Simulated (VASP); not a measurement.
Write the native input for VASP 6.6.1 that does the following.

```yaml
Task: single point
Functional: PBE
Potentials_or_basis: VASP PAW PBE potentials, release 64 (Rb_sv, Na_pv, O)
Cutoff: 600 eV
k_mesh: 3 × 3 × 2
Occupations: gaussian, width 0.15 eV
Spin: no spin polarisation
Dipole_correction: no
Further_INCAR_settings: ALGO = Normal; EDIFF = 1e-06; NBANDS = 32
```

The structure of Rb3NaO2 lies in POSCAR:

```
Rb3NaO2
1.0
    5.2880596479      0.0000000000      0.0000000000
    0.0000000000      5.2880596479      0.0000000000
    0.0000000000      0.0000000000      6.0595723529
Rb Na O
3 1 2
Direct
    0.0000000000      0.0000000000      0.5000000000
    0.5000000000      0.5000000000      0.5000000000
    0.0000000000      0.0000000000      0.0000000000
    0.5000000000      0.5000000000      0.0000000000
    0.5000000000      0.0000000000      0.0000000000
    0.0000000000      0.5000000000      0.0000000000
```

The cell was generated, and may not be a known phase.

The input as run:

INCAR

```
SYSTEM = Rb3NaO2
PREC = Accurate
ENCUT = 600
EDIFF = 1E-6
ISMEAR = 0
SIGMA = 0.15
LREAL = .FALSE.
LASPH = .TRUE.
NELM = 120
ALGO = Normal
ISIF = 2
LWAVE = .FALSE.
LCHARG = .FALSE.
GGA = PE
NBANDS = 32
GGA_COMPAT = .FALSE.
```

KPOINTS

```
Automatic mesh
0
G
  3 3 2
  0 0 0
```

Potentials or basis: VASP PAW PBE potentials, release 64 (Rb_sv, Na_pv, O).

Launch:

```console
$ cat potpaw_PBE.64/Rb_sv/POTCAR potpaw_PBE.64/Na_pv/POTCAR potpaw_PBE.64/O/POTCAR > POTCAR
$ mpirun -np 1 vasp_std > vasp.out
```

It gave:

* Pressure: 0.2 GPa
* Band gap on the k mesh: zero (filled and empty bands touch)

Caveat: the k points lie up to 0.52 Å⁻¹ apart; semilocal functionals underestimate gaps, and a narrow one can read as zero.

Run time: 68 s on 1 thread of Intel Xeon 8481C (shared host), peak memory 0.28 GiB.
